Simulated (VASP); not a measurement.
# NaF (P6_3/mmc) in VASP: further runs

Runs on NaF. Level: r2SCAN. Tasks: single point.

All numbers are computed with VASP 6.6.1; they aren't measurements. Logs are shortened: lines on timing, memory, paths and dates and some standing lists are left out, and cuts for length are marked.

## Step 1: The cell of the first run

The structure is hexagonal, space group P6_3/mmc (No. 194). The conventional cell has a = 3.789 Å, b = 3.789 Å, c = 4.458 Å, α = 90.00°, β = 90.00°, γ = 120.00°. Na (site symmetry -6m2) has 5 F at 2.19 to 2.23 Å within 2.9 Å. Within 2.9 Å of F (site symmetry -6m2) lie 5 Na at 2.19 to 2.23 Å.

## Step 2: Single point, r2SCAN (13.86 Å³/atom)

POSCAR reads:

```
NaF
1.0
    3.7891024092      0.0000000000      0.0000000000
   -1.8945512046      3.2814589439      0.0000000000
    0.0000000000      0.0000000000      4.4584692689
Na F
2 2
Direct
    0.3333333333      0.6666666667     -0.0625000000
    0.6666666667      0.3333333333      0.4375000000
    0.3333333333      0.6666666667      0.4375000000
    0.6666666667      0.3333333333      0.9375000000
```

INCAR.step1 reads:

```
SYSTEM = NaF
PREC = Accurate
ENCUT = 520
ISMEAR = 0
SIGMA = 0.01
LREAL = .False.
LASPH = .True.
NELM = 100
NBANDS = 22
GGA = PE
ALGO = Normal
EDIFF = 1E-4
LWAVE = .True.
LCHARG = .False.
```

INCAR.step2 reads:

```
SYSTEM = NaF
PREC = Accurate
ENCUT = 520
EDIFF = 1E-6
ISMEAR = 0
SIGMA = 0.01
LREAL = .False.
LASPH = .True.
NELM = 100
ALGO = Normal
ISIF = 2
LWAVE = .False.
LCHARG = .False.
METAGGA = R2SCAN
LMIXTAU = .True.
NBANDS = 22
ISTART = 1
```

KPOINTS reads:

```
Automatic mesh
0
Gamma
  6 6 6
  0 0 0
```

Potentials or basis: VASP PAW PBE potentials, release 64 (Na_pv, F).

On the command line:

```bash
cat potpaw_PBE.64/Na_pv/POTCAR potpaw_PBE.64/F/POTCAR > POTCAR
cp INCAR.step1 INCAR
mpirun -np 1 vasp_std > vasp.out
cp INCAR.step2 INCAR
mpirun -np 1 vasp_std > vasp.out
```

OUTCAR:

```text
SYSTEM = NaF
   PREC = Accurate
   ENCUT = 520
   EDIFF = 1E-6
   ISMEAR = 0
   LREAL = .False.
   LASPH = .True.
   NELM = 100
   ISIF = 2
   METAGGA = R2SCAN
   ISTART = 1

 ion  position               nearest neighbor table
   1  0.333  0.667  0.938-   4 2.19   4 2.19   4 2.19   3 2.23   3 2.23
   2  0.667  0.333  0.438-   3 2.19   3 2.19   3 2.19   4 2.23   4 2.23
   3  0.333  0.667  0.438-   2 2.19   2 2.19   2 2.19   1 2.23   1 2.23
   4  0.667  0.333  0.938-   1 2.19   1 2.19   1 2.19   2 2.23   2 2.23

  LATTYP: Found a hexagonal cell.
 ALAT       =     3.7891024092
 C/A-ratio  =     1.1766557848

  Lattice vectors:

 A1 = (   3.7891024092,   0.0000000000,   0.0000000000)
 A2 = (  -1.8945512046,   3.2814589439,   0.0000000000)
 A3 = (   0.0000000000,   0.0000000000,   4.4584692689)

Analysis of symmetry for initial positions (statically):
=====================================================================
 Subroutine PRICEL returns:
 Original cell was already a primitive cell.

 Routine SETGRP: Setting up the symmetry group for a
 hexagonal supercell.

 Subroutine GETGRP returns: Found 24 space group operations
 (whereof  6 operations were pure point group operations)
 out of a pool of 24 trial point group operations.

The static configuration has the point symmetry C_3v.
 The point group associated with its full space group is D_6h.

Analysis of symmetry for dynamics (positions and initial velocities):
=====================================================================
 Subroutine PRICEL returns:
 Original cell was already a primitive cell.

 Routine SETGRP: Setting up the symmetry group for a
 hexagonal supercell.

 Subroutine GETGRP returns: Found 24 space group operations
 (whereof  6 operations were pure point group operations)
 out of a pool of 24 trial point group operations.

The dynamic configuration has the point symmetry C_3v.
 The point group associated with its full space group is D_6h.

 Subroutine INISYM returns: Found 24 space group operations
 (whereof  6 operations are pure point group operations),
 and found     1 'primitive' translations

----------------------------------------------------------------------------------------

                                     Primitive cell

  volume of cell :      55.4356

  direct lattice vectors                    reciprocal lattice vectors
     3.789102409  0.000000000  0.000000000     0.263914746  0.152371250  0.000000000
    -1.894551205  3.281458944  0.000000000     0.000000000  0.304742499  0.000000000
     0.000000000  0.000000000  4.458469269     0.000000000  0.000000000  0.224292227

  length of vectors
     3.789102409  3.789102409  4.458469269     0.304742499  0.304742499  0.224292227

  position of ions in fractional coordinates (direct lattice)
     0.333333333  0.666666667  0.937500000
     0.666666667  0.333333333  0.437500000
     0.333333333  0.666666667  0.437500000
     0.666666667  0.333333333  0.937500000

  ion indices of the primitive-cell ions
   primitive index   ion index
                 1           1
                 2           2
                 3           3
                 4           4

----------------------------------------------------------------------------------------

 KPOINTS: Automatic mesh

Automatic generation of k-mesh.
 Grid dimensions read from file:
 generate k-points for:    6    6    6

 Generating k-lattice:

  Cartesian coordinates                     Fractional coordinates (reciprocal lattice)
     0.043985791  0.025395208  0.000000000     0.166666667 -0.000000000  0.000000000
     0.000000000  0.050790417  0.000000000     0.000000000  0.166666667  0.000000000
     0.000000000  0.000000000  0.037382038     0.000000000  0.000000000  0.166666667

  Length of vectors
     0.050790417  0.050790417  0.037382038

  Shift w.r.t. Gamma in fractional coordinates (k-lattice)
     0.000000000  0.000000000  0.000000000

 Subroutine IBZKPT returns following result:
 ===========================================

 Found     28 irreducible k-points:

 Following reciprocal coordinates:
            Coordinates               Weight
  0.000000  0.000000  0.000000      1.000000
  0.166667  0.000000  0.000000      6.000000
  0.333333  0.000000  0.000000      6.000000
  0.500000  0.000000  0.000000      3.000000
  0.166667  0.166667  0.000000      6.000000
  0.333333  0.166667  0.000000     12.000000
[... 16 lines left out ...]
  0.166667  0.000000  0.500000      6.000000
  0.333333  0.000000  0.500000      6.000000
 [... further k-points ...]
   k-points           NKPTS =     28   k-points in BZ     NKDIM =     28   number of bands    NBANDS=     22
   number of dos      NEDOS =    301   number of ions     NIONS =      4
   total plane-waves  NPLWV =  28224
   dimension x,y,z NGX =    28 NGY =   28 NGZ =   36
   dimension x,y,z NGXF=    56 NGYF=   56 NGZF=   72
   ions per type =               2   2
   NGX,Y,Z   is equivalent  to a cutoff of  12.28, 12.28, 13.42 a.u.
   NGXF,Y,Z  is equivalent  to a cutoff of  24.57, 24.57, 26.85 a.u.
 SYSTEM =  NaF
   PREC   = accura    normal or accurate (medium, high low for compatibility)
   ISTART =      1    job   : 0-new  1-cont  2-samecut
   ICHARG =      0    charge: 1-file 2-atom 10-const
   ISPIN  =      1    spin polarized calculation?
   LNONCOLLINEAR =      F non collinear calculations
   LSORBIT =      F    spin-orbit coupling
   LASPH  =      T    aspherical Exc in radial PAW
   ENCUT  =  520.0 eV  38.22 Ry    6.18 a.u.   7.05  7.05  8.29*2*pi/ulx,y,z
   NELM   =    100;   NELMIN=  2; NELMDL=  0     # of ELM steps
   EDIFF  = 0.1E-05   stopping-criterion for ELM
   LREAL  =      F    real-space projection
   EDIFFG = 0.1E-04   stopping-criterion for IOM
   NSW    =      0    number of steps for IOM
   IBRION =     -1    ionic relax: 0-MD 1-quasi-New 2-CG
   NFREE  =      0    steps in history (QN), initial steepest desc. (CG)
   ISIF   =      2    stress and relaxation
   ISYM   =      2    0-nonsym 1-usesym 2-fastsym
   POTIM  = 0.5000    time-step for ionic-motion
   TEBEG  =    0.0;   TEEND  =   0.0 temperature during run
   PSTRESS=    0.0 pullay stress
   NELECT =      28.0000    total number of electrons
   NUPDOWN=      -1.0000    fix difference up-down
   EMIN   =  10.00;   EMAX   =-10.00  energy-range for DOS
   EFERMI =   0.00;   METHOD = LEGACY
   ISMEAR =     0;   SIGMA  =   0.01  broadening in eV -4-tet -1-fermi 0-gaus
   EFERMI_NEDOS =   21; number of points for ismear=-14 and -15
   IALGO  =     38    algorithm
   IMIX   =      4    mixing-type and parameters
     AMIX     =   0.40;   BMIX     =  1.00
     AMIX_MAG =   1.60;   BMIX_MAG =  1.00
  volume/ion in A,a.u.               =      13.86        93.52
  Fermi-wavevector in a.u.,A,eV,Ry     =   1.303760  2.463750 23.127066  1.699791
  Thomas-Fermi vector in A             =   2.434741
   LORBIT       =      0    0 simple, 1 ext, 2 COOP (PROOUT), +10 PAW based schemes
   METAGGA = R2SCAN    functional components
   LHFCALC =     F    Hartree Fock is set to
   AEXX    =    0.0000 exact exchange contribution
   IVDW    =     0    specifies the selected vdW correction
   LEPSILON=     F    determine dielectric tensor
   LRPA    =     F    only Hartree local field effects (RPA)
 non-spin polarized calculation
 Gauss-broadening in eV      SIGMA  =   0.01
  energy-cutoff  :      520.00
  volume of cell :       55.44
 maximum number of plane-waves:      1521
   NGX = 15   NGY = 15   NGZ = 17

 number of electron      28.0000001 magnetization

 Free energy of the ion-electron system (eV)
  ---------------------------------------------------
  ext. energy  EPLUGINS =         0.00000000
  ---------------------------------------------------
  free energy    TOTEN  =       -24.91609781 eV

  energy without entropy =      -24.91609781  energy(sigma->0) =      -24.91609781

 E-fermi :  -3.0892     XC(G=0):  -9.0076

 val. band max:       -3.1736244683   @ k =   0.0000   0.0000   0.0000
 cond. band min:       3.3744429620   @ k =   0.0000   0.0000   0.0000
 fundamental gap:      6.5480674303
 Fermi energy:        -3.0892457457

 k-point     1 :       0.0000    0.0000    0.0000
  band No.  band energies     occupation
      1     -23.5251      2.00000
      2     -23.2686      2.00000
      3     -22.6718      2.00000
      4     -22.6104      2.00000
      5     -22.6101      2.00000
      6     -22.5514      2.00000
[... 14 lines left out ...]
     21      16.8042      0.00000
     22      16.8510      0.00000

 k-point     2 :       0.1667    0.0000    0.0000
  band No.  band energies     occupation
      1     -23.6097      2.00000
      2     -23.4165      2.00000
      3     -22.6611      2.00000
      4     -22.6165      2.00000
      5     -22.5507      2.00000
      6     -22.5180      2.00000
[... 14 lines left out ...]
     21      15.7342      0.00000
     22      15.9957      0.00000

 k-point     3 :       0.3333    0.0000    0.0000
  band No.  band energies     occupation
      1     -23.7339      2.00000
      2     -23.6303      2.00000
      3     -22.6342      2.00000
      4     -22.6281      2.00000
      5     -22.5505      2.00000
      6     -22.5408      2.00000
[... 14 lines left out ...]
     21      14.5267      0.00000
     22      14.6763      0.00000

 k-point     4 :       0.5000    0.0000    0.0000
  band No.  band energies     occupation
      1     -23.7746      2.00000
      2     -23.7271      2.00000
      3     -22.6336      2.00000
      4     -22.6133      2.00000
      5     -22.5596      2.00000
      6     -22.5507      2.00000
[... 14 lines left out ...]
     21      14.1851      0.00000
     22      14.3075      0.00000

 k-point     5 :       0.1667    0.1667    0.0000
  band No.  band energies     occupation
      1     -23.7073      2.00000
      2     -23.5807      2.00000
      3     -22.6420      2.00000
      4     -22.6288      2.00000
      5     -22.5524      2.00000
      6     -22.5340      2.00000
[... 14 lines left out ...]
     21      14.8527      0.00000
     22      16.1029      0.00000

 k-point     6 :       0.3333    0.1667    0.0000
  band No.  band energies     occupation
      1     -23.7763      2.00000
      2     -23.7218      2.00000
      3     -22.6430      2.00000
      4     -22.6134      2.00000
      5     -22.5595      2.00000
      6     -22.5541      2.00000
[... 14 lines left out ...]
     21      14.2978      0.00000
     22      16.0300      0.00000

 k-point     7 :       0.3333    0.3333    0.0000
  band No.  band energies     occupation
      1     -23.7789      2.00000
      2     -23.7789      2.00000
      3     -22.6551      2.00000
      4     -22.5859      2.00000
      5     -22.5859      2.00000
      6     -22.5573      2.00000
[... 324 lines left out ...]
      6     -22.5206      2.00000
[... 14 lines left out ...]
     21      16.1917      0.00000
     22      17.0747      0.00000

 k-point    21 :       0.3333    0.3333    0.3333
  band No.  band energies     occupation
      1     -23.9277      2.00000
      2     -23.9277      2.00000
      3     -22.6303      2.00000
      4     -22.5814      2.00000
      5     -22.5281      2.00000
      6     -22.5281      2.00000
[... 14 lines left out ...]
     21      16.3458      0.00000
     22      19.2999      0.00000

 k-point    22 :       0.0000    0.0000    0.5000
  band No.  band energies     occupation
      1     -23.7011      2.00000
      2     -23.7011      2.00000
      3     -22.5804      2.00000
      4     -22.5804      2.00000
      5     -22.5801      2.00000
      6     -22.5801      2.00000
[... 14 lines left out ...]
     21      17.3167      0.00000
     22      17.3167      0.00000

 k-point    23 :       0.1667    0.0000    0.5000
  band No.  band energies     occupation
      1     -23.7725      2.00000
      2     -23.7725      2.00000
      3     -22.5831      2.00000
      4     -22.5831      2.00000
      5     -22.5577      2.00000
      6     -22.5577      2.00000
[... 14 lines left out ...]
     21      16.8435      0.00000
     22      16.8435      0.00000

 k-point    24 :       0.3333    0.0000    0.5000
  band No.  band energies     occupation
      1     -23.8943      2.00000
      2     -23.8943      2.00000
      3     -22.5888      2.00000
      4     -22.5888      2.00000
      5     -22.5325      2.00000
      6     -22.5325      2.00000
[... 14 lines left out ...]
     21      16.1736      0.00000
     22      16.1736      0.00000

 [... further k-points ...]

------------------------ aborting loop because EDIFF is reached ----------------------------------------

  FORCE on cell =-STRESS in cart. coord.  units (eV):
  Direction    XX          YY          ZZ          XY          YZ          ZX
  --------------------------------------------------------------------------------------
  -------------------------------------------------------------------------------------
  Total        0.9118885      0.9118885      0.9607002      0.0000000     -0.0000000      0.0000000
  in kB       26.3550132     26.3550132     27.7657478      0.0000000     -0.0000000      0.0000000
  external PRESSURE =      26.8252581 kB  Pullay stress =       0.0000000 kB

 VOLUME and BASIS-vectors are now :
 -----------------------------------------------------------------------------
  energy-cutoff  :      520.00
  volume of cell :       55.44
      direct lattice vectors                 reciprocal lattice vectors
     3.789102409  0.000000000  0.000000000     0.263914746  0.152371250  0.000000000
    -1.894551205  3.281458944  0.000000000     0.000000000  0.304742499  0.000000000
     0.000000000  0.000000000  4.458469269     0.000000000  0.000000000  0.224292227

 POSITION                                       TOTAL-FORCE (eV/Angst)
 -----------------------------------------------------------------------------------
     -0.00000      2.18764      4.17981         0.000000     -0.000000      0.000000
      1.89455      1.09382      1.95058        -0.000000      0.000000     -0.000000
     -0.00000      2.18764      1.95058        -0.000000     -0.000000     -0.000000
      1.89455      1.09382      4.17981        -0.000000      0.000000      0.000000
 -----------------------------------------------------------------------------------
    total drift:                               -0.000000      0.000000      0.000000

  FREE ENERGIE OF THE ION-ELECTRON SYSTEM (eV)
  ---------------------------------------------------
  free  energy   TOTEN  =       -24.9160978050 eV

  energy  without entropy=      -24.9160978050  energy(sigma->0) =      -24.91609781
```

Wall time 58 s (1 thread of Intel Xeon 6975P-C (Granite Rapids), shared host); peak memory 0.18 GiB.

Results:

- Free energy: -24.9161 eV
- Pressure: 2.7 GPa
- Band gap on the k mesh: 6.55 eV

Stress tensor (GPa, compression positive):
```
2.64 0.00 0.00
0.00 2.64 0.00
0.00 0.00 2.78
```

Levels at points of the mesh, in eV from the valence-band top:
```csv
k point,band 11,band 12,band 13,band 14,band 15,band 16,band 17,band 18
"(0.00, 0.00, 0.00)",-0.66,-0.35,-0.35,0.00,6.55,14.13,14.29,16.87
"(0.50, 0.00, 0.00)",-0.76,-0.66,-0.39,-0.20,9.54,11.96,13.70,16.58
"(0.00, 0.00, 0.50)",-0.52,-0.52,-0.52,-0.52,8.93,8.93,17.92,17.92
"(0.50, 0.00, 0.50)",-0.52,-0.52,-0.31,-0.31,10.67,10.67,14.09,14.09
```

Caveat: the structure was generated, so it needn't be the stable form of NaF; the PAW data sets were made with another functional, which shifts forces and pressure a little.

## Step 3: Single point, r2SCAN (14.30 Å³/atom)

This run uses another cell than the first one, of 14.30 Å³/atom.

POSCAR reads:

```
NaF
1.0
    3.8289906290      0.0000000000      0.0000000000
   -1.9144953145      3.3160031555      0.0000000000
    0.0000000000      0.0000000000      4.5054039735
Na F
2 2
Direct
    0.3333333333      0.6666666667     -0.0625000000
    0.6666666667      0.3333333333      0.4375000000
    0.3333333333      0.6666666667      0.4375000000
    0.6666666667      0.3333333333      0.9375000000
```

INCAR.step1 reads:

```
  PREC = Accurate
  ENCUT = 520
  ISMEAR = 0
  SIGMA = 0.01
  LREAL = F
  LASPH = T
  NELM = 100
  NBANDS = 22
  GGA = PE
  ALGO = Normal
  EDIFF = 1E-4
  LWAVE = T
  LCHARG = F
```

INCAR.step2 reads:

```
  PREC = Accurate
  ENCUT = 520
  EDIFF = 1E-6
  ISMEAR = 0
  SIGMA = 0.01
  LREAL = F
  LASPH = T
  NELM = 100
  ALGO = Normal
  ISIF = 2
  LWAVE = F
  LCHARG = F
  METAGGA = R2SCAN
  LMIXTAU = T
  NBANDS = 22
  ISTART = 1
```

KPOINTS reads:

```
Automatic mesh
0
Gamma
  6 6 6
```

Potentials or basis: VASP PAW PBE potentials, release 64 (Na_pv, F).

On the command line:

```bash
cat potpaw_PBE.64/Na_pv/POTCAR potpaw_PBE.64/F/POTCAR > POTCAR
cp INCAR.step1 INCAR
mpirun -np 1 vasp_std > vasp.out
cp INCAR.step2 INCAR
mpirun -np 1 vasp_std > vasp.out
```

Run time: 59 s. Hardware: 1 thread of Intel Xeon 6975P-C (Granite Rapids), shared host; peak memory 0.18 GiB.

It converged, with:

```yaml
Free_energy: -24.9377 eV
Pressure: 1.0 GPa
Band_gap_on_the_k_mesh: 6.45 eV
```

Stress tensor (GPa, compression positive):
```
1.12 0.00 0.00
0.00 1.12 0.00
0.00 0.00 0.89
```

Levels at points of the mesh, in eV from the valence-band top:
| k point | band 11 | band 12 | band 13 | band 14 | band 15 | band 16 | band 17 | band 18 |
| --- | --- | --- | --- | --- | --- | --- | --- | --- |
| (0.00, 0.00, 0.00) | -0.63 | -0.33 | -0.33 | 0.00 | 6.45 | 13.90 | 14.05 | 16.63 |
| (0.50, 0.00, 0.00) | -0.73 | -0.63 | -0.37 | -0.19 | 9.42 | 11.69 | 13.57 | 16.34 |
| (0.00, 0.00, 0.50) | -0.49 | -0.49 | -0.49 | -0.49 | 8.78 | 8.78 | 17.67 | 17.67 |
| (0.50, 0.00, 0.50) | -0.50 | -0.50 | -0.29 | -0.29 | 10.55 | 10.55 | 13.79 | 13.79 |

Caveat: the structure was generated, so it needn't be the stable form of NaF; the PAW data sets were made with another functional, which shifts forces and pressure a little. A k mesh can miss the band edges.

(Part 1 of 2 ends here.)
